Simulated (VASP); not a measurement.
# TaNi3 (I4/mmm) in VASP: a series of runs

The runs below take TaNi3 through single point, with LDA.

Program: VASP 6.6.1. These are calculated values, not measurements. Logs are shortened: lines on timing, memory, paths and dates and some standing lists are left out, and cuts for length are marked.

**1. The cell of the first run**

The structure is tetragonal, space group I4/mmm (No. 139). The conventional cell has a = 3.624 Å, b = 3.624 Å, c = 7.393 Å, α = 90.00°, β = 90.00°, γ = 90.00°. Within 3.4 Å of Ni (site symmetry 4/mmm) lie 4 Ta at 2.56 Å and 8 Ni at 2.59 Å. Ni (site symmetry -4m2) has 8 Ni at 2.56 to 2.59 Å and 4 Ta at 2.59 Å within 3.4 Å. Ta (site symmetry 4/mmm) has 12 Ni at 2.56 to 2.59 Å within 3.4 Å.

**2. Single point, LDA**

INCAR reads:

```
ALGO = Normal
EDIFF = 1E-6
ENCUT = 600
GGA = CA
GGA_COMPAT = False
ISIF = 2
ISMEAR = -1
LASPH = True
LCHARG = True
LELF = True
LREAL = False
LVHAR = True
LWAVE = False
NBANDS = 28
NELM = 120
PREC = Accurate
SIGMA = 0.005
```

KPOINTS reads:

```
k-points
0
Gamma
  6 6 6
```

POSCAR reads:

```
TaNi3
1.0
    0.0000000000      3.6244940000      0.0000000000
    3.6244940000      0.0000000000      0.0000000000
    1.8122470000      1.8122470000     -3.6965320000
Ni Ta
3 1
Direct
    0.5000000000      0.5000000000      0.0000000000
    0.7500000000      0.2500000000      0.5000000000
    0.2500000000      0.7500000000      0.5000000000
    0.0000000000      0.0000000000      0.0000000000
```

Potentials or basis: VASP PAW LDA potentials, release 64 (Ni, Ta_pv).

Started as:

```bash
$ cat potpaw_LDA.64/Ni/POTCAR potpaw_LDA.64/Ta_pv/POTCAR > POTCAR
$ mpirun -np 1 vasp_std > vasp.out
```

OUTCAR:

```text
EDIFF = 1E-6
   ENCUT = 600
   GGA = CA
   ISIF = 2
   ISMEAR = -1
   LASPH = True
   LREAL = False
   NELM = 120
   PREC = Accurate

 ion  position               nearest neighbor table
   1  0.500  0.500  0.000-   4 2.56   4 2.56   4 2.56   4 2.56   3 2.59   2 2.59   3 2.59   3 2.59
                             2 2.59   2 2.59   2 2.59   3 2.59
   2  0.750  0.250  0.500-   3 2.56   3 2.56   3 2.56   3 2.56   4 2.59   1 2.59   4 2.59   1 2.59
                             4 2.59   1 2.59   4 2.59   1 2.59
   3  0.250  0.750  0.500-   2 2.56   2 2.56   2 2.56   2 2.56   4 2.59   1 2.59   4 2.59   1 2.59
                             4 2.59   1 2.59   1 2.59   4 2.59
   4  0.000  0.000  0.000-   1 2.56   1 2.56   1 2.56   1 2.56   3 2.59   2 2.59   3 2.59   3 2.59
                             2 2.59   2 2.59   3 2.59   2 2.59

  LATTYP: Found a body centered tetragonal cell.
 ALAT       =     3.6244940000
 C/A-ratio  =     2.0397506521

  Lattice vectors:

 A1 = (  -1.8122470000,   1.8122470000,   3.6965320000)
 A2 = (   1.8122470000,  -1.8122470000,   3.6965320000)
 A3 = (   1.8122470000,   1.8122470000,  -3.6965320000)

Analysis of symmetry for initial positions (statically):
=====================================================================
 Subroutine PRICEL returns:
 Original cell was already a primitive cell.

 Routine SETGRP: Setting up the symmetry group for a
 body centered tetragonal supercell.

 Subroutine GETGRP returns: Found 16 space group operations
 (whereof 16 operations were pure point group operations)
 out of a pool of 16 trial point group operations.

The static configuration has the point symmetry D_4h.

Analysis of symmetry for dynamics (positions and initial velocities):
=====================================================================
 Subroutine PRICEL returns:
 Original cell was already a primitive cell.

 Routine SETGRP: Setting up the symmetry group for a
 body centered tetragonal supercell.

 Subroutine GETGRP returns: Found 16 space group operations
 (whereof 16 operations were pure point group operations)
 out of a pool of 16 trial point group operations.

The dynamic configuration has the point symmetry D_4h.

 Subroutine INISYM returns: Found 16 space group operations
 (whereof 16 operations are pure point group operations),
 and found     1 'primitive' translations

----------------------------------------------------------------------------------------

                                     Primitive cell

  volume of cell :      48.5612

  direct lattice vectors                    reciprocal lattice vectors
[... 93 lines left out ...]
   EDIFFG = 0.1E-04   stopping-criterion for IOM
   NSW    =      0    number of steps for IOM
   IBRION =     -1    ionic relax: 0-MD 1-quasi-New 2-CG
   NFREE  =      0    steps in history (QN), initial steepest desc. (CG)
   ISIF   =      2    stress and relaxation
   ISYM   =      2    0-nonsym 1-usesym 2-fastsym
   POTIM  = 0.5000    time-step for ionic-motion
   TEBEG  =    0.0;   TEEND  =   0.0 temperature during run
   PSTRESS=    0.0 pullay stress
   NELECT =      41.0000    total number of electrons
   NUPDOWN=      -1.0000    fix difference up-down
   EMIN   =  10.00;   EMAX   =-10.00  energy-range for DOS
   EFERMI =   0.00;   METHOD = LEGACY
   ISMEAR =    -1;   SIGMA  =   0.01  broadening in eV -4-tet -1-fermi 0-gaus
   EFERMI_NEDOS =   21; number of points for ismear=-14 and -15
   IALGO  =     38    algorithm
   IMIX   =      4    mixing-type and parameters
     AMIX     =   0.40;   BMIX     =  1.00
     AMIX_MAG =   1.60;   BMIX_MAG =  1.00
  volume/ion in A,a.u.               =      12.14        81.93
  Fermi-wavevector in a.u.,A,eV,Ry     =   1.547295  2.923963 32.573992  2.394121
  Thomas-Fermi vector in A             =   2.652409
   LORBIT       =      0    0 simple, 1 ext, 2 COOP (PROOUT), +10 PAW based schemes
   GGA     = CA    functional components
   LHFCALC =     F    Hartree Fock is set to
   AEXX    =    0.0000 exact exchange contribution
   IVDW    =     0    specifies the selected vdW correction
   LEPSILON=     F    determine dielectric tensor
   LRPA    =     F    only Hartree local field effects (RPA)
 non-spin polarized calculation
  energy-cutoff  :      600.00
  volume of cell :       48.56
 maximum number of plane-waves:      1654
 NGX is ok and might be reduce to    30

 number of electron      40.9999997 magnetization

 Free energy of the ion-electron system (eV)
  ---------------------------------------------------
  ext. energy  EPLUGINS =         0.00000000
  ---------------------------------------------------
  free energy    TOTEN  =       -34.08656385 eV

  energy without entropy =      -34.08594606  energy(sigma->0) =      -34.08625496

 E-fermi :   8.5850     XC(G=0): -13.5596

 val. band max:        8.5723861445   @ k =   0.3333   0.0000   0.0000
 cond. band min:       8.5932302128   @ k =   0.3333   0.1667   0.0000
 fundamental gap:      0.0208440683
 Fermi energy:         8.5849687224

 k-point     1 :       0.0000    0.0000    0.0000
  band No.  band energies     occupation
      1     -25.8994      2.00000
      2     -25.8994      2.00000
      3     -25.8958      2.00000
      4      -0.5475      2.00000
      5       3.6463      2.00000
      6       4.2400      2.00000
[... 733 lines left out ...]
     27      14.5670      0.00000
     28      18.1919      0.00000

 [... further k-points ...]

------------------------ aborting loop because EDIFF is reached ----------------------------------------

  FORCE on cell =-STRESS in cart. coord.  units (eV):
  Direction    XX          YY          ZZ          XY          YZ          ZX
  --------------------------------------------------------------------------------------
  -------------------------------------------------------------------------------------
  Total       -3.5843433     -3.5843433     -2.9321457      0.0000000      0.0000000      0.0000000
  in kB     -118.2581130   -118.2581130    -96.7401803      0.0000000      0.0000000      0.0000000
  external PRESSURE =    -111.0854688 kB  Pullay stress =       0.0000000 kB

 VOLUME and BASIS-vectors are now :
 -----------------------------------------------------------------------------
  energy-cutoff  :      600.00
  volume of cell :       48.56
      direct lattice vectors                 reciprocal lattice vectors
     0.000000000  3.624494000  0.000000000     0.000000000  0.275900581  0.135261916
     3.624494000  0.000000000  0.000000000     0.275900581  0.000000000  0.135261916
     1.812247000  1.812247000 -3.696532000     0.000000000  0.000000000 -0.270523832

 POSITION                                       TOTAL-FORCE (eV/Angst)
 -----------------------------------------------------------------------------------
      1.81225      1.81225      0.00000        -0.000000     -0.000000      0.000000
      1.81225      3.62449     -1.84827        -0.000000      0.000000      0.000000
      3.62449      1.81225     -1.84827         0.000000     -0.000000      0.000000
      0.00000      0.00000      0.00000        -0.000000     -0.000000      0.000000
 -----------------------------------------------------------------------------------
    total drift:                                0.000000     -0.000000      0.000000

  FREE ENERGIE OF THE ION-ELECTRON SYSTEM (eV)
  ---------------------------------------------------
  free  energy   TOTEN  =       -34.0865638524 eV

  energy  without entropy=      -34.0859460582  energy(sigma->0) =      -34.08625496
```

OSZICAR:

```text
N       E                     dE             d eps       ncg     rms          rms(c)
DAV:   1     0.317266775156E+03    0.31727E+03   -0.21137E+04  1688   0.214E+03
DAV:   2    -0.170740363133E+02   -0.33434E+03   -0.32384E+03  1680   0.426E+02
DAV:   3    -0.376866607524E+02   -0.20613E+02   -0.19559E+02  1860   0.126E+02
DAV:   4    -0.383068409686E+02   -0.62018E+00   -0.61477E+00  1840   0.209E+01
DAV:   5    -0.383234317187E+02   -0.16591E-01   -0.16586E-01  2160   0.314E+00    0.247E+01
DAV:   6    -0.411315295095E+02   -0.28081E+01   -0.51439E+01  1836   0.113E+02    0.231E+01
DAV:   7    -0.342479920496E+02    0.68835E+01   -0.20861E+01  2108   0.771E+01    0.697E+00
DAV:   8    -0.353969242907E+02   -0.11489E+01   -0.72557E+00  2168   0.598E+01    0.149E+01
DAV:   9    -0.341212893468E+02    0.12756E+01   -0.10088E+01  2188   0.372E+01    0.201E+00
DAV:  10    -0.340887721698E+02    0.32517E-01   -0.27940E-01  2096   0.595E+00    0.413E-01
DAV:  11    -0.340874187583E+02    0.13534E-02   -0.13972E-02  1908   0.141E+00    0.341E-01
DAV:  12    -0.340866514029E+02    0.76736E-03   -0.26606E-03  2656   0.935E-01    0.148E-01
DAV:  13    -0.340865804137E+02    0.70989E-04   -0.26740E-04  2272   0.246E-01    0.642E-02
DAV:  14    -0.340865638199E+02    0.16594E-04   -0.92552E-05  2728   0.164E-01    0.990E-03
DAV:  15    -0.340865639154E+02   -0.95491E-07   -0.12756E-05  1824   0.411E-02    0.613E-03
DAV:  16    -0.340865638524E+02    0.63003E-07   -0.85599E-07  1008   0.137E-02
   1 F= -.34086564E+02 E0= -.34086255E+02  d E =-.617794E-03
```

It took 61 s on 1 thread of Intel Xeon (Emerald Rapids), shared host; peak memory 0.19 GiB.

Results:

```
Free energy            : -34.0866 eV
Pressure               : -11.1 GPa
Band gap on the k mesh : zero (an odd number of electrons rules out a gap without spin polarisation)
```

Levels at points of the mesh, in eV from the Fermi level:
```csv
k point,band 18,band 19,band 20,band 21,band 22,band 23
"(0.00, 0.00, 0.00)",-0.97,-0.40,1.09,1.15,1.29,1.29
"(0.50, 0.00, 0.00)",-1.37,-0.93,-0.79,-0.48,0.29,1.92
"(0.50, 0.50, 0.00)",-1.21,-0.76,-0.17,0.32,0.84,0.96
"(0.00, 0.00, 0.50)",-0.88,-0.81,-0.40,1.63,2.52,2.67
```

Caveat: the cell stands under tension; spin-orbit coupling is left out, which moves the levels of the heavy elements.

**3. Single point, LDA**

INCAR reads:

```
SYSTEM = TaNi3
PREC     = Accurate       ! precision mode
ENCUT    = 600            ! plane-wave cutoff, eV
EDIFF    = 1E-6           ! SCF threshold, eV
ISMEAR   = -1             ! smearing method
SIGMA    = 0.1            ! smearing width, eV
LREAL    = .FALSE.        ! projectors in reciprocal space
LASPH    = .TRUE.         ! aspherical terms in the spheres
NELM     = 120            ! most SCF steps
ALGO     = Normal         ! electronic algorithm
ISIF     = 2              ! what is computed and relaxed
LWAVE    = .FALSE.        ! write WAVECAR
LCHARG   = .TRUE.         ! write CHGCAR
LELF     = .TRUE.         ! ELF
LVHAR    = .TRUE.       
NBANDS   = 28             ! bands
GGA_COMPAT= .FALSE.
```

KPOINTS reads:

```
Automatic mesh
0
G
  6 6 6
  0 0 0
```

POSCAR is that of step 2.

Potentials or basis: VASP PAW LDA potentials, release 64 (Ni, Ta_pv).

Started as:

```bash
$ cat potpaw_LDA.64/Ni/POTCAR potpaw_LDA.64/Ta_pv/POTCAR > POTCAR
$ mpirun -np 1 vasp_std > vasp.out
```

Wall time 71 s (1 thread of Intel Xeon 8481C, shared host); peak memory 0.19 GiB.

The run converged. Its results:

| Item | Value |
| --- | --- |
| Free energy | -34.1271 eV |
| Pressure | -11.2 GPa |
| Band gap on the k mesh | zero (an odd number of electrons rules out a gap without spin polarisation) |

Stress tensor (GPa, compression positive):
```
-11.89   0.00   0.00
  0.00 -11.89   0.00
  0.00   0.00  -9.90
```

Levels at points of the mesh, in eV from the Fermi level:
| k point | band 17 | band 18 | band 19 | band 20 | band 21 | band 22 | band 23 | band 24 |
| --- | --- | --- | --- | --- | --- | --- | --- | --- |
| (0.00, 0.00, 0.00) | -1.25 | -0.97 | -0.40 | 1.08 | 1.15 | 1.29 | 1.29 | 2.27 |
| (0.50, 0.00, 0.00) | -1.46 | -1.38 | -0.93 | -0.80 | -0.48 | 0.29 | 1.92 | 2.36 |
| (0.50, 0.50, 0.00) | -1.35 | -1.22 | -0.77 | -0.17 | 0.31 | 0.84 | 0.96 | 1.45 |
| (0.00, 0.00, 0.50) | -0.96 | -0.88 | -0.81 | -0.40 | 1.63 | 2.52 | 2.67 | 2.67 |

Caveat: the cell stands under tension; spin-orbit coupling is left out, which moves the levels of the heavy elements. Spin polarisation is off, so any magnetic state and its effect on volume and gap are missing.

The gap in the log of VASP goes by the Fermi energy; the results here count the filled bands.